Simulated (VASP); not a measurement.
# Mn in VASP: single point with PBE

Aim: the single point of Mn with PBE.

All numbers are computed with VASP 6.6.1; they aren't measurements. Logs are shortened: lines on timing, memory, paths and dates and some standing lists are left out, and cuts for length are marked.

### Step 1. The cell of the first run

The cell holds a slab with vacuum, 3 atoms: a = 2.550 Å, b = 2.550 Å, c = 17.164 Å, α = 90.00°, β = 90.00°, γ = 120.00°.

### Step 2. Single point, PBE

The input, INCAR:

```
SYSTEM = Mn
ALGO     = Normal         ! electronic algorithm
EDIFF    = 1E-6           ! SCF threshold, eV
ENCUT    = 400            ! plane-wave cutoff, eV
GGA      = PE             ! functional
GGA_COMPAT= .False.      
ISIF     = 2              ! what is computed and relaxed
ISMEAR   = 0              ! smearing method
LASPH    = .True.         ! aspherical terms in the spheres
LCHARG   = .True.         ! write CHGCAR
LELF     = .True.         ! ELF
LREAL    = .False.        ! projectors in reciprocal space
LVHAR    = .True.       
LWAVE    = .False.        ! write WAVECAR
NBANDS   = 26             ! bands
NELM     = 120            ! most SCF steps
NELMDL   = -8           
PREC     = Accurate       ! precision mode
SIGMA    = 0.05           ! smearing width, eV
```

The input, KPOINTS:

```
k-points
0
Gamma
  5 5 1
  0 0 0
```

The input, POSCAR:

```
Mn
1.0
    2.5500000000      0.0000000000      0.0000000000
   -1.2750000000      2.2083650000      0.0000000000
    0.0000000000      0.0000000000     17.1641330000
Mn
3
Direct
    0.9964630000      0.9965560000      0.3794770000
    0.3264520000      0.6662370000      0.4973710000
    0.6699700000      0.3339420000      0.6228840000
```

Potentials or basis: VASP PAW PBE potentials, release 64 (Mn_pv).

The run is started by

```console
cat potpaw_PBE.64/Mn_pv/POTCAR > POTCAR
mpirun -np 1 vasp_std > vasp.out
```

OUTCAR:

```text
SYSTEM = Mn
   EDIFF = 1E-6
   ENCUT = 400
   GGA = PE
   ISIF = 2
   ISMEAR = 0
   LASPH = .True.
   LREAL = .False.
   NELM = 120
   NELMDL = -8
   PREC = Accurate

 ion  position               nearest neighbor table
   1  0.996  0.997  0.379-   2 2.49   2 2.51   2 2.51
   2  0.326  0.666  0.497-   1 2.49   1 2.51   1 2.51   3 2.60   3 2.61   3 2.62
   3  0.670  0.334  0.623-   2 2.60   2 2.61   2 2.62

  LATTYP: Found a hexagonal cell.
 ALAT       =     2.5500000000
 C/A-ratio  =     6.7310325490

  Lattice vectors:

 A1 = (   2.5500000000,   0.0000000000,   0.0000000000)
 A2 = (  -1.2750000000,   2.2083650000,   0.0000000000)
 A3 = (   0.0000000000,   0.0000000000,  17.1641330000)

Analysis of symmetry for initial positions (statically):
=====================================================================
 Subroutine PRICEL returns:
 Original cell was already a primitive cell.

 Routine SETGRP: Setting up the symmetry group for a
 hexagonal supercell.

 Subroutine GETGRP returns: Found  1 space group operations
 (whereof  1 operations were pure point group operations)
 out of a pool of 24 trial point group operations.

The static configuration has the point symmetry C_1 .

Analysis of symmetry for dynamics (positions and initial velocities):
=====================================================================
 Subroutine PRICEL returns:
 Original cell was already a primitive cell.

 Routine SETGRP: Setting up the symmetry group for a
 hexagonal supercell.

 Subroutine GETGRP returns: Found  1 space group operations
 (whereof  1 operations were pure point group operations)
 out of a pool of 24 trial point group operations.

The dynamic configuration has the point symmetry C_1 .

 Subroutine INISYM returns: Found  1 space group operations
 (whereof  1 operations are pure point group operations),
 and found     1 'primitive' translations

----------------------------------------------------------------------------------------

                                     Primitive cell

  volume of cell :      96.6569

  direct lattice vectors                    reciprocal lattice vectors
     2.550000000  0.000000000  0.000000000     0.392156863  0.226411848  0.000000000
    -1.275000000  2.208365000  0.000000000     0.000000000  0.452823695  0.000000000
     0.000000000  0.000000000 17.164133000     0.000000000  0.000000000  0.058261026

  length of vectors
     2.550000000  2.550000191 17.164133000     0.452823729  0.452823695  0.058261026

  position of ions in fractional coordinates (direct lattice)
     0.996463000  0.996556000  0.379477000
     0.326452000  0.666237000  0.497371000
     0.669970000  0.333942000  0.622884000

  ion indices of the primitive-cell ions
   primitive index   ion index
                 1           1
                 2           2
                 3           3

----------------------------------------------------------------------------------------

 KPOINTS: k-points

Automatic generation of k-mesh.
 Grid dimensions read from file:
 generate k-points for:    5    5    1

 Generating k-lattice:

  Cartesian coordinates                     Fractional coordinates (reciprocal lattice)
     0.078431373  0.045282370  0.000000000     0.200000000  0.000000000  0.000000000
     0.000000000  0.090564739  0.000000000     0.000000000  0.200000000  0.000000000
     0.000000000  0.000000000  0.058261026     0.000000000  0.000000000  1.000000000

  Length of vectors
     0.090564746  0.090564739  0.058261026

  Shift w.r.t. Gamma in fractional coordinates (k-lattice)
     0.000000000  0.000000000  0.000000000

 Subroutine IBZKPT returns following result:
 ===========================================

 Found     13 irreducible k-points:

 Following reciprocal coordinates:
            Coordinates               Weight
  0.000000  0.000000  0.000000      1.000000
  0.200000  0.000000  0.000000      2.000000
  0.000000  0.200000  0.000000      2.000000
 -0.200000  0.200000  0.000000      2.000000
  0.400000  0.000000  0.000000      2.000000
  0.000000  0.400000  0.000000      2.000000
 -0.400000  0.400000  0.000000      2.000000
  0.200000  0.200000  0.000000      2.000000
 -0.200000  0.400000  0.000000      2.000000
 -0.400000  0.200000  0.000000      2.000000
  0.400000  0.200000  0.000000      2.000000
 -0.200000 -0.400000  0.000000      2.000000
  0.400000  0.400000  0.000000      2.000000
   k-points           NKPTS =     13   k-points in BZ     NKDIM =     13   number of bands    NBANDS=     26
   number of dos      NEDOS =    301   number of ions     NIONS =      3
   total plane-waves  NPLWV =  36288
   dimension x,y,z NGX =    18 NGY =   18 NGZ =  112
   dimension x,y,z NGXF=    36 NGYF=   36 NGZF=  224
   ions per type =               3
   NGX,Y,Z   is equivalent  to a cutoff of  11.74, 11.74, 10.85 a.u.
   NGXF,Y,Z  is equivalent  to a cutoff of  23.47, 23.47, 21.70 a.u.
 SYSTEM =  Mn
   PREC   = accura    normal or accurate (medium, high low for compatibility)
   ISTART =      0    job   : 0-new  1-cont  2-samecut
   ICHARG =      2    charge: 1-file 2-atom 10-const
   ISPIN  =      1    spin polarized calculation?
   LNONCOLLINEAR =      F non collinear calculations
   LSORBIT =      F    spin-orbit coupling
   LASPH  =      T    aspherical Exc in radial PAW
   ENCUT  =  400.0 eV  29.40 Ry    5.42 a.u.   4.16  4.16 27.99*2*pi/ulx,y,z
   NELM   =    120;   NELMIN=  2; NELMDL= -8     # of ELM steps
   EDIFF  = 0.1E-05   stopping-criterion for ELM
   LREAL  =      F    real-space projection
   EDIFFG = 0.1E-04   stopping-criterion for IOM
   NSW    =      0    number of steps for IOM
   IBRION =     -1    ionic relax: 0-MD 1-quasi-New 2-CG
   NFREE  =      0    steps in history (QN), initial steepest desc. (CG)
   ISIF   =      2    stress and relaxation
   ISYM   =      2    0-nonsym 1-usesym 2-fastsym
   POTIM  = 0.5000    time-step for ionic-motion
   TEBEG  =    0.0;   TEEND  =   0.0 temperature during run
   PSTRESS=    0.0 pullay stress
   NELECT =      39.0000    total number of electrons
   NUPDOWN=      -1.0000    fix difference up-down
   EMIN   =  10.00;   EMAX   =-10.00  energy-range for DOS
   EFERMI =   0.00;   METHOD = LEGACY
   ISMEAR =     0;   SIGMA  =   0.05  broadening in eV -4-tet -1-fermi 0-gaus
   EFERMI_NEDOS =   21; number of points for ismear=-14 and -15
   IALGO  =     38    algorithm
   IMIX   =      4    mixing-type and parameters
     AMIX     =   0.40;   BMIX     =  1.00
     AMIX_MAG =   1.60;   BMIX_MAG =  1.00
  volume/ion in A,a.u.               =      32.22       217.42
  Fermi-wavevector in a.u.,A,eV,Ry     =   1.209721  2.286042 19.911121  1.463426
  Thomas-Fermi vector in A             =   2.345290
   LORBIT       =      0    0 simple, 1 ext, 2 COOP (PROOUT), +10 PAW based schemes
   GGA     = PE    functional components
   LHFCALC =     F    Hartree Fock is set to
   AEXX    =    0.0000 exact exchange contribution
   IVDW    =     0    specifies the selected vdW correction
   LEPSILON=     F    determine dielectric tensor
   LRPA    =     F    only Hartree local field effects (RPA)
 non-spin polarized calculation
 Gauss-broadening in eV      SIGMA  =   0.05
  energy-cutoff  :      400.00
  volume of cell :       96.66
 maximum number of plane-waves:      1768
 NGX is ok and might be reduce to    18

 number of electron      38.9999977 magnetization

 Free energy of the ion-electron system (eV)
  ---------------------------------------------------
  ext. energy  EPLUGINS =         0.00000000
  ---------------------------------------------------
  free energy    TOTEN  =       -24.49429665 eV

  energy without entropy =      -24.48233359  energy(sigma->0) =      -24.48831512

 E-fermi :   0.3683     XC(G=0):  -6.1087

 val. band max:        0.3663492194   @ k =  -0.2000  -0.4000   0.0000
 cond. band min:       0.3968255616   @ k =  -0.4000   0.2000   0.0000
 fundamental gap:      0.0304763421
 Fermi energy:         0.3683406643

 k-point     1 :       0.0000    0.0000    0.0000
  band No.  band energies     occupation
      1     -47.8123      2.00000
      2     -47.6334      2.00000
      3     -47.3947      2.00000
      4     -47.3366      2.00000
      5     -47.3335      2.00000
      6     -47.3080      2.00000
[... 18 lines left out ...]
     25       1.0690      0.00000
     26       1.0749      0.00000

 k-point     2 :       0.2000    0.0000    0.0000
  band No.  band energies     occupation
      1     -47.7645      2.00000
      2     -47.6359      2.00000
      3     -47.4901      2.00000
      4     -47.4630      2.00000
      5     -47.3967      2.00000
      6     -47.3755      2.00000
[... 18 lines left out ...]
     25       1.1024      0.00000
     26       1.6950      0.00000

 k-point     3 :       0.0000    0.2000    0.0000
  band No.  band energies     occupation
      1     -47.7648      2.00000
      2     -47.6350      2.00000
      3     -47.4885      2.00000
      4     -47.4628      2.00000
      5     -47.3961      2.00000
      6     -47.3774      2.00000
[... 18 lines left out ...]
     25       1.0981      0.00000
     26       1.6983      0.00000

 k-point     4 :      -0.2000    0.2000    0.0000
  band No.  band energies     occupation
      1     -47.7648      2.00000
      2     -47.6349      2.00000
      3     -47.4884      2.00000
      4     -47.4641      2.00000
      5     -47.3962      2.00000
      6     -47.3774      2.00000
[... 18 lines left out ...]
     25       1.1016      0.00000
     26       1.6947      0.00000

 k-point     5 :       0.4000    0.0000    0.0000
  band No.  band energies     occupation
      1     -47.7713      2.00000
      2     -47.7468      2.00000
      3     -47.6707      2.00000
      4     -47.5980      2.00000
      5     -47.5095      2.00000
      6     -47.4407      2.00000
[... 18 lines left out ...]
     25       1.9148      0.00000
     26       2.2418      0.00000

 k-point     6 :       0.0000    0.4000    0.0000
  band No.  band energies     occupation
      1     -47.7701      2.00000
      2     -47.7447      2.00000
      3     -47.6711      2.00000
      4     -47.5980      2.00000
      5     -47.5096      2.00000
      6     -47.4423      2.00000
[... 18 lines left out ...]
     25       1.9152      0.00000
     26       2.2561      0.00000

 k-point     7 :      -0.4000    0.4000    0.0000
  band No.  band energies     occupation
      1     -47.7709      2.00000
      2     -47.7442      2.00000
      3     -47.6731      2.00000
      4     -47.5989      2.00000
      5     -47.5048      2.00000
      6     -47.4421      2.00000
[... 18 lines left out ...]
     25       1.9163      0.00000
     26       2.2527      0.00000

 k-point     8 :       0.2000    0.2000    0.0000
  band No.  band energies     occupation
      1     -47.7107      2.00000
      2     -47.6962      2.00000
      3     -47.6221      2.00000
      4     -47.5666      2.00000
      5     -47.5102      2.00000
      6     -47.4484      2.00000
[... 18 lines left out ...]
     25       2.2234      0.00000
     26       2.4114      0.00000

 k-point     9 :      -0.2000    0.4000    0.0000
  band No.  band energies     occupation
      1     -47.7106      2.00000
      2     -47.6948      2.00000
      3     -47.6221      2.00000
      4     -47.5683      2.00000
      5     -47.5075      2.00000
      6     -47.4513      2.00000
[... 18 lines left out ...]
     25       2.2231      0.00000
     26       2.4119      0.00000

 k-point    10 :      -0.4000    0.2000    0.0000
  band No.  band energies     occupation
      1     -47.7108      2.00000
      2     -47.6966      2.00000
      3     -47.6227      2.00000
      4     -47.5683      2.00000
      5     -47.5077      2.00000
      6     -47.4492      2.00000
[... 18 lines left out ...]
     25       2.2241      0.00000
     26       2.4103      0.00000

 k-point    11 :       0.4000    0.2000    0.0000
  band No.  band energies     occupation
      1     -47.7578      2.00000
      2     -47.7256      2.00000
      3     -47.6567      2.00000
      4     -47.6054      2.00000
      5     -47.5302      2.00000
      6     -47.5195      2.00000
[... 18 lines left out ...]
     25       4.8989      0.00000
     26       5.6207      0.00000

 k-point    12 :      -0.2000   -0.4000    0.0000
  band No.  band energies     occupation
      1     -47.7565      2.00000
      2     -47.7231      2.00000
      3     -47.6568      2.00000
      4     -47.6076      2.00000
      5     -47.5313      2.00000
      6     -47.5195      2.00000
[... 18 lines left out ...]
     25       4.8884      0.00000
     26       5.6323      0.00000

 k-point    13 :       0.4000    0.4000    0.0000
  band No.  band energies     occupation
      1     -47.7573      2.00000
      2     -47.7224      2.00000
      3     -47.6587      2.00000
      4     -47.6088      2.00000
      5     -47.5309      2.00000
      6     -47.5186      2.00000
[... 18 lines left out ...]
     25       4.8893      0.00000
     26       5.6378      0.00000

------------------------ aborting loop because EDIFF is reached ----------------------------------------

  FORCE on cell =-STRESS in cart. coord.  units (eV):
  Direction    XX          YY          ZZ          XY          YZ          ZX
  --------------------------------------------------------------------------------------
  -------------------------------------------------------------------------------------
  Total       -7.1835505     -7.1956609     -5.4982982      0.0066078     -0.0280352     -0.0175146
  in kB     -119.0739678   -119.2747089    -91.1393582      0.1095301     -0.4647092     -0.2903207
  external PRESSURE =    -109.8293450 kB  Pullay stress =       0.0000000 kB

 VOLUME and BASIS-vectors are now :
 -----------------------------------------------------------------------------
  energy-cutoff  :      400.00
  volume of cell :       96.66
      direct lattice vectors                 reciprocal lattice vectors
     2.550000000  0.000000000  0.000000000     0.392156863  0.226411848  0.000000000
    -1.275000000  2.208365000  0.000000000     0.000000000  0.452823695  0.000000000
     0.000000000  0.000000000 17.164133000     0.000000000  0.000000000  0.058261026

 POSITION                                       TOTAL-FORCE (eV/Angst)
 -----------------------------------------------------------------------------------
      1.27037      2.20076      6.51339        -0.000139      0.008023      1.124316
     -0.01700      1.47129      8.53694         0.007637     -0.003553      0.208969
      1.28265      0.73747     10.69126        -0.007499     -0.004470     -1.333285
 -----------------------------------------------------------------------------------
    total drift:                               -0.001420     -0.000975     -0.000186

  FREE ENERGIE OF THE ION-ELECTRON SYSTEM (eV)
  ---------------------------------------------------
  free  energy   TOTEN  =       -24.4942966512 eV

  energy  without entropy=      -24.4823335932  energy(sigma->0) =      -24.48831512
```

Wall time 44 s (1 thread of Intel Xeon 8481C, shared host); peak memory 0.18 GiB.

Results:

* Free energy: -24.4943 eV
* Largest force: 1.333 eV/Å
* Band gap on the k mesh: zero (an odd number of electrons rules out a gap without spin polarisation)

Forces on the atoms (eV/Å):
```
Mn   0.000  0.008  1.124
Mn   0.008 -0.004  0.209
Mn  -0.007 -0.004 -1.333
```

Levels at points of the mesh, in eV from the Fermi level:
| k point | band 18 | band 19 | band 20 | band 21 | band 22 | band 23 |
| --- | --- | --- | --- | --- | --- | --- |
| (0.00, 0.00, 0.00) | -0.75 | -0.63 | -0.62 | -0.48 | 0.47 | 0.48 |

Caveat: the k points lie up to 0.57 Å⁻¹ apart, too coarse for converged energies and pressures of a metal; there is no dipole correction, which matters where the two faces differ; the run has no spin polarisation. Spin polarisation is off, so any magnetic state and its effect on volume and gap are missing.

The gap in the log of VASP goes by the Fermi energy; the results here count the filled bands.